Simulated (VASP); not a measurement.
# La3LuAs4 (I4/mmm) in VASP: single point with PBEsol

Aim: the single point of La3LuAs4 with PBEsol.

All numbers are computed with VASP 6.6.1; they aren't measurements. Logs are shortened: lines on timing, memory, paths and dates and some standing lists are left out, and cuts for length are marked.

### Step 1. The cell of the first run

The structure is tetragonal, space group I4/mmm (No. 139). The conventional cell has a = 6.007 Å, b = 6.007 Å, c = 11.971 Å, α = 90.00°, β = 90.00°, γ = 90.00°. La (site symmetry 4/mmm) has 6 As at 3.00 to 3.10 Å within 4.0 Å. Within 3.9 Å of La (site symmetry -4m2) lie 6 As at 2.99 to 3.01 Å. Lu (site symmetry 4/mmm) has 6 As at 2.89 to 3.00 Å within 3.8 Å. As (site symmetry mmm) has 4 La at 2.99 to 3.00 Å and 2 Lu at 3.00 Å within 3.9 Å. Within 3.8 Å of As (site symmetry 4mm) lie 1 Lu at 2.89 Å and 5 La at 3.01 to 3.10 Å.

### Step 2. Single point, PBEsol

The input, INCAR:

```
SYSTEM = La3LuAs4
PREC     = Accurate       ! precision mode
ENCUT    = 510            ! plane-wave cutoff, eV
EDIFF    = 1E-6           ! SCF threshold, eV
ISMEAR   = -1             ! smearing method
SIGMA    = 0.03           ! smearing width, eV
LREAL    = .False.        ! projectors in reciprocal space
LASPH    = .True.         ! aspherical terms in the spheres
NELM     = 200            ! most SCF steps
ALGO     = Normal         ! electronic algorithm
ISIF     = 2              ! what is computed and relaxed
LWAVE    = .False.        ! write WAVECAR
LCHARG   = .False.        ! write CHGCAR
GGA      = PS             ! functional
NBANDS   = 69             ! bands
GGA_COMPAT= .False.      
LMAXMIX  = 6              ! l up to which the mixer works
```

The input, KPOINTS:

```
regular mesh
0
Gamma
  6 6 6
  0 0 0
```

The input, POSCAR:

```
La3LuAs4
1.0
   -3.0033217243      3.0033217243      5.9853940338
    3.0033217243     -3.0033217243      5.9853940338
    3.0033217243      3.0033217243     -5.9853940338
La Lu As
3 1 4
Direct
    0.5000000000      0.5000000000      0.0000000000
    0.2500000000      0.7500000000      0.5000000000
    0.7500000000      0.2500000000      0.5000000000
    0.0000000000      0.0000000000      0.0000000000
    0.0000000000      0.5000000000      0.5000000000
    0.7588288801      0.7588288801      0.0000000000
    0.5000000000      0.0000000000      0.5000000000
    0.2411711199      0.2411711199      0.0000000000
```

Potentials or basis: VASP PAW PBE potentials, release 64 (La, Lu, As_d).

Command:

```bash
cat potpaw_PBE.64/La/POTCAR potpaw_PBE.64/Lu/POTCAR potpaw_PBE.64/As_d/POTCAR > POTCAR
mpirun -np 1 vasp_std > vasp.out
```

OUTCAR:

```text
SYSTEM = La3LuAs4
   PREC = Accurate
   ENCUT = 510
   EDIFF = 1E-6
   ISMEAR = -1
   LREAL = .False.
   LASPH = .True.
   NELM = 200
   ISIF = 2
   GGA = PS

 ion  position               nearest neighbor table
   1  0.500  0.500  0.000-   5 3.00   7 3.00   7 3.00   5 3.00   6 3.10   8 3.10
   2  0.250  0.750  0.500-   5 2.99   7 2.99   6 3.01   8 3.01   6 3.01   8 3.01
   3  0.750  0.250  0.500-   5 2.99   7 2.99   6 3.01   8 3.01   6 3.01   8 3.01
   4  0.000  0.000  0.000-   6 2.89   8 2.89   7 3.00   5 3.00   5 3.00   7 3.00
   5  0.000  0.500  0.500-   2 2.99   3 2.99   1 3.00   4 3.00   4 3.00   1 3.00
   6  0.759  0.759  0.000-   4 2.89   3 3.01   2 3.01   3 3.01   2 3.01   1 3.10
   7  0.500  0.000  0.500-   2 2.99   3 2.99   1 3.00   4 3.00   1 3.00   4 3.00
   8  0.241  0.241  0.000-   4 2.89   2 3.01   3 3.01   2 3.01   3 3.01   1 3.10

  LATTYP: Found a body centered tetragonal cell.
 ALAT       =     6.0066434486
 C/A-ratio  =     1.9929246958

  Lattice vectors:

 A1 = (  -3.0033217243,   3.0033217243,   5.9853940338)
 A2 = (   3.0033217243,  -3.0033217243,   5.9853940338)
 A3 = (   3.0033217243,   3.0033217243,  -5.9853940338)

Analysis of symmetry for initial positions (statically):
=====================================================================
 Subroutine PRICEL returns:
 Original cell was already a primitive cell.

 Routine SETGRP: Setting up the symmetry group for a
 body centered tetragonal supercell.

 Subroutine GETGRP returns: Found 16 space group operations
 (whereof 16 operations were pure point group operations)
 out of a pool of 16 trial point group operations.

The static configuration has the point symmetry D_4h.

Analysis of symmetry for dynamics (positions and initial velocities):
=====================================================================
 Subroutine PRICEL returns:
 Original cell was already a primitive cell.

 Routine SETGRP: Setting up the symmetry group for a
 body centered tetragonal supercell.

 Subroutine GETGRP returns: Found 16 space group operations
 (whereof 16 operations were pure point group operations)
 out of a pool of 16 trial point group operations.

The dynamic configuration has the point symmetry D_4h.

 Subroutine INISYM returns: Found 16 space group operations
 (whereof 16 operations are pure point group operations),
 and found     1 'primitive' translations

----------------------------------------------------------------------------------------

                                     Primitive cell

  volume of cell :     215.9516

  direct lattice vectors                    reciprocal lattice vectors
    -3.003321724  3.003321724  5.985394034     0.000000000  0.166482331  0.083536689
     3.003321724 -3.003321724  5.985394034     0.166482331  0.000000000  0.083536689
     3.003321724  3.003321724 -5.985394034     0.166482331  0.166482331  0.000000000

  length of vectors
     7.339265937  7.339265937  7.339265937     0.186265254  0.186265254  0.235441570

  position of ions in fractional coordinates (direct lattice)
     0.500000000  0.500000000  0.000000000
     0.250000000  0.750000000  0.500000000
     0.750000000  0.250000000  0.500000000
     0.000000000  0.000000000  0.000000000
     0.000000000  0.500000000  0.500000000
     0.758828880  0.758828880  0.000000000
     0.500000000  0.000000000  0.500000000
     0.241171120  0.241171120  0.000000000

  ion indices of the primitive-cell ions
   primitive index   ion index
                 1           1
                 2           2
                 3           3
                 4           4
                 5           5
                 6           6
                 7           7
                 8           8

----------------------------------------------------------------------------------------

 KPOINTS: regular mesh

Automatic generation of k-mesh.
 Grid dimensions read from file:
 generate k-points for:    6    6    6

 Generating k-lattice:

  Cartesian coordinates                     Fractional coordinates (reciprocal lattice)
     0.000000000  0.027747055  0.013922782     0.166666667  0.000000000 -0.000000000
     0.027747055  0.000000000  0.013922782     0.000000000  0.166666667 -0.000000000
     0.027747055  0.027747055  0.000000000     0.000000000  0.000000000  0.166666667

  Length of vectors
     0.031044209  0.031044209  0.039240262

  Shift w.r.t. Gamma in fractional coordinates (k-lattice)
     0.000000000  0.000000000  0.000000000

 Subroutine IBZKPT returns following result:
 ===========================================

 Found     30 irreducible k-points:

 Following reciprocal coordinates:
            Coordinates               Weight
  0.000000  0.000000  0.000000      1.000000
  0.166667 -0.000000  0.000000      8.000000
  0.333333 -0.000000  0.000000      8.000000
  0.500000 -0.000000  0.000000      4.000000
  0.166667  0.166667  0.000000      8.000000
  0.333333  0.166667  0.000000     16.000000
[... 16 lines left out ...]
 -0.333333 -0.333333  0.166667      8.000000
 -0.166667 -0.333333  0.166667      8.000000
 [... further k-points ...]
   k-points           NKPTS =     30   k-points in BZ     NKDIM =     30   number of bands    NBANDS=     69
   number of dos      NEDOS =    301   number of ions     NIONS =      8
   total plane-waves  NPLWV = 157464
   dimension x,y,z NGX =    54 NGY =   54 NGZ =   54
   dimension x,y,z NGXF=   108 NGYF=  108 NGZF=  108
   ions per type =               3   1   4
   NGX,Y,Z   is equivalent  to a cutoff of  12.23, 12.23, 12.23 a.u.
   NGXF,Y,Z  is equivalent  to a cutoff of  24.46, 24.46, 24.46 a.u.
 SYSTEM =  La3LuAs4
   PREC   = accura    normal or accurate (medium, high low for compatibility)
   ISTART =      0    job   : 0-new  1-cont  2-samecut
   ICHARG =      2    charge: 1-file 2-atom 10-const
   ISPIN  =      1    spin polarized calculation?
   LNONCOLLINEAR =      F non collinear calculations
   LSORBIT =      F    spin-orbit coupling
   LASPH  =      T    aspherical Exc in radial PAW
   ENCUT  =  510.0 eV  37.48 Ry    6.12 a.u.  13.51 13.51 13.51*2*pi/ulx,y,z
   NELM   =    200;   NELMIN=  2; NELMDL= -5     # of ELM steps
   EDIFF  = 0.1E-05   stopping-criterion for ELM
   LREAL  =      F    real-space projection
   EDIFFG = 0.1E-04   stopping-criterion for IOM
   NSW    =      0    number of steps for IOM
   IBRION =     -1    ionic relax: 0-MD 1-quasi-New 2-CG
   NFREE  =      0    steps in history (QN), initial steepest desc. (CG)
   ISIF   =      2    stress and relaxation
   ISYM   =      2    0-nonsym 1-usesym 2-fastsym
   POTIM  = 0.5000    time-step for ionic-motion
   TEBEG  =    0.0;   TEEND  =   0.0 temperature during run
   PSTRESS=    0.0 pullay stress
   NELECT =     118.0000    total number of electrons
   NUPDOWN=      -1.0000    fix difference up-down
   EMIN   =  10.00;   EMAX   =-10.00  energy-range for DOS
   EFERMI =   0.00;   METHOD = LEGACY
   ISMEAR =    -1;   SIGMA  =   0.03  broadening in eV -4-tet -1-fermi 0-gaus
   EFERMI_NEDOS =   21; number of points for ismear=-14 and -15
   IALGO  =     38    algorithm
   IMIX   =      4    mixing-type and parameters
     AMIX     =   0.40;   BMIX     =  1.00
     AMIX_MAG =   1.60;   BMIX_MAG =  1.00
  volume/ion in A,a.u.               =      26.99       182.16
  Fermi-wavevector in a.u.,A,eV,Ry     =   1.338392  2.529194 24.372025  1.791293
  Thomas-Fermi vector in A             =   2.466866
   LORBIT       =      0    0 simple, 1 ext, 2 COOP (PROOUT), +10 PAW based schemes
   GGA     = PS    functional components
   LHFCALC =     F    Hartree Fock is set to
   AEXX    =    0.0000 exact exchange contribution
   IVDW    =     0    specifies the selected vdW correction
   LEPSILON=     F    determine dielectric tensor
   LRPA    =     F    only Hartree local field effects (RPA)
 non-spin polarized calculation
  energy-cutoff  :      510.00
  volume of cell :      215.95
 maximum number of plane-waves:      5671
   NGX = 27   NGY = 27   NGZ = 27

 number of electron     118.0000020 magnetization

 Free energy of the ion-electron system (eV)
  ---------------------------------------------------
  ext. energy  EPLUGINS =         0.00000000
  ---------------------------------------------------
  free energy    TOTEN  =       -53.30371388 eV

  energy without entropy =      -53.30044028  energy(sigma->0) =      -53.30207708

 E-fermi :   4.8958     XC(G=0): -10.4032

 val. band max:        4.8481902835   @ k =   0.1667  -0.0000   0.0000
 cond. band min:       4.9107234872   @ k =  -0.1667  -0.1667   0.1667
 fundamental gap:      0.0625332037
 Fermi energy:         4.8957831084

 k-point     1 :       0.0000    0.0000    0.0000
  band No.  band energies     occupation
      1     -51.2322      2.00000
      2     -29.2075      2.00000
      3     -29.2059      2.00000
      4     -29.1956      2.00000
      5     -29.1912      2.00000
      6     -29.1902      2.00000
[... 61 lines left out ...]
     68       7.4077      0.00000
     69       7.5432      0.00000

 k-point     2 :       0.1667   -0.0000    0.0000
  band No.  band energies     occupation
      1     -51.2322      2.00000
      2     -29.2074      2.00000
      3     -29.2060      2.00000
      4     -29.1952      2.00000
      5     -29.1913      2.00000
      6     -29.1902      2.00000
[... 61 lines left out ...]
     68       7.5061      0.00000
     69       7.6679      0.00000

 k-point     3 :       0.3333   -0.0000    0.0000
  band No.  band energies     occupation
      1     -51.2322      2.00000
      2     -29.2073      2.00000
      3     -29.2062      2.00000
      4     -29.1942      2.00000
      5     -29.1918      2.00000
      6     -29.1900      2.00000
[... 1501 lines left out ...]
     68       7.7513      0.00000
     69       7.7806      0.00000

 k-point    24 :      -0.1667   -0.3333    0.1667
  band No.  band energies     occupation
      1     -51.2322      2.00000
      2     -29.2073      2.00000
      3     -29.2062      2.00000
      4     -29.1946      2.00000
      5     -29.1920      2.00000
      6     -29.1902      2.00000
[... 61 lines left out ...]
     68       7.7050      0.00000
     69       7.7510      0.00000

 [... further k-points ...]

------------------------ aborting loop because EDIFF is reached ----------------------------------------

  FORCE on cell =-STRESS in cart. coord.  units (eV):
  Direction    XX          YY          ZZ          XY          YZ          ZX
  --------------------------------------------------------------------------------------
  -------------------------------------------------------------------------------------
  Total        0.0725770      0.0725770      0.0344604      0.0000000      0.0000000      0.0000000
  in kB        0.5384598      0.5384598      0.2556667      0.0000000      0.0000000      0.0000000
  external PRESSURE =       0.4441954 kB  Pullay stress =       0.0000000 kB

 VOLUME and BASIS-vectors are now :
 -----------------------------------------------------------------------------
  energy-cutoff  :      510.00
  volume of cell :      215.95
      direct lattice vectors                 reciprocal lattice vectors
    -3.003321724  3.003321724  5.985394034     0.000000000  0.166482331  0.083536689
     3.003321724 -3.003321724  5.985394034     0.166482331  0.000000000  0.083536689
     3.003321724  3.003321724 -5.985394034     0.166482331  0.166482331  0.000000000

 POSITION                                       TOTAL-FORCE (eV/Angst)
 -----------------------------------------------------------------------------------
      0.00000      0.00000      5.98539        -0.000000     -0.000000      0.000000
      3.00332      0.00000      2.99270        -0.000000     -0.000000      0.000000
      0.00000      3.00332      2.99270        -0.000000     -0.000000     -0.000000
      0.00000      0.00000      0.00000        -0.000000     -0.000000      0.000000
      3.00332      0.00000      0.00000        -0.000000     -0.000000      0.000000
      0.00000      0.00000      9.08378        -0.000000     -0.000000     -0.012711
      0.00000      3.00332      0.00000        -0.000000     -0.000000      0.000000
      0.00000      0.00000      2.88701         0.000000      0.000000      0.012711
 -----------------------------------------------------------------------------------
    total drift:                                0.000000     -0.000000      0.000000

  FREE ENERGIE OF THE ION-ELECTRON SYSTEM (eV)
  ---------------------------------------------------
  free  energy   TOTEN  =       -53.3037138810 eV

  energy  without entropy=      -53.3004402780  energy(sigma->0) =      -53.30207708
```

It took 38 min on 1 thread of AMD EPYC 7R43 (Zen 3), shared host; peak memory 0.62 GiB.

Results:

```
Free energy            : -53.3037 eV
Pressure               : 0.0 GPa
Largest force          : 0.013 eV/Å
Band gap on the k mesh : zero (bands 59 and 60 overlap by 0.34 eV)
```

Forces on the atoms (eV/Å):
```
La   0.000  0.000  0.000
La   0.000  0.000  0.000
La   0.000  0.000  0.000
Lu   0.000  0.000  0.000
As   0.000  0.000  0.000
As   0.000  0.000 -0.013
As   0.000  0.000  0.000
As   0.000  0.000  0.013
```

Caveat: semilocal functionals underestimate gaps, and a narrow one can read as zero; the PAW data sets were made with another functional, which shifts forces and pressure a little; spin-orbit coupling is left out, which moves the levels of the heavy elements.

The gap in the log of VASP goes by the Fermi energy; the results here count the filled bands.